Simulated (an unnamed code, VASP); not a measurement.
## Two plane-wave programs on YN

The input INCAR:

```
  PREC = Accurate
  ENCUT = 600
  EDIFF = 1E-6
  ISMEAR = 0
  SIGMA = 0.1
  LREAL = F
  LASPH = T
  NELM = 120
  ALGO = Normal
  ISIF = 2
  LWAVE = F
  LCHARG = F
  GGA = PE
  NBANDS = 15
  GGA_COMPAT = F
```

Contents of KPOINTS:

```
regular mesh
0
Gamma
  6 6 6
```

File POSCAR:

```
YN
1.0
    3.4970710100      0.0000000000      0.0000000000
   -1.7485355100      3.0285523400      0.0000000000
    0.0000000000      0.0000000000      3.3755503800
Y N
1 1
Direct
    0.6666666700      0.3333333300      0.0000000000
    0.3333333300      0.6666666700      0.5000000000
```

Input for the unnamed code:

```yaml
crystal:
  lattice:
    - [3.49707101, 0.0, 0.0]
    - [-1.74853551, 3.02855234, 0.0]
    - [0.0, 0.0, 3.37555038]
  atoms:
    - { symbol: "Y", position: [0.66666667, 0.33333333, 0.0] }
    - { symbol: "N", position: [0.33333333, 0.66666667, 0.5] }
basis:
  ecutwfc: 420
kpoints:
  mp_grid: { grid: [6, 6, 6] }
hamiltonian:
  xc: pbe
scf:
  occupations: { method: gaussian, width: 0.1 }
  lower_state_search: "off"
output:
  forces: true
  stress: true
  eigenvalues: true
```

Alike in both runs: task single point; functional PBE; k mesh 6 × 6 × 6; occupations gaussian, width 0.1 eV; no spin polarisation.

```csv
,VASP,unnamed code
version,VASP 6.6.1,unnamed code
potentials or method,"VASP PAW PBE potentials, release 64 (Y_sv, N), cutoff 600 eV","scalar-relativistic, plane waves, PAW"
valence electrons in the cell,16,16
```

```csv
,VASP,unnamed code,unnamed code less VASP
gap on the k mesh at the Fermi level (eV),0.17,0.18,+0.006
least direct gap on the mesh (eV),0.17,0.18,+0.006
pressure (GPa),-18.5,-18.3,+0.18
"traceless stress, the component that is largest in VASP (GPa)",-16.70,-16.69,+0.009
```

With one functional, cell and mesh, what is left measures potentials, basis and numerics.

Cost of the runs:

|  | unnamed code | VASP |
| --- | --- | --- |
| wall time | 1.3 s | not given |
| run on | 1 thread | 1 core |
| processor | Arm Neoverse V1 | Intel Xeon Platinum 8488C (Sapphire Rapids) |
| launch command | `dft run input.yaml --threads 1 --pin off --max-ram 2048MiB --backend cpu --events-out ev --progress --plain --runs-dir out` | `mpirun -np 1 vasp_std > vasp.out` |

Each run was timed once on a host shared with other jobs, which can slow it. A run may also have computed things that aren't shown. The unnamed code was a development build.
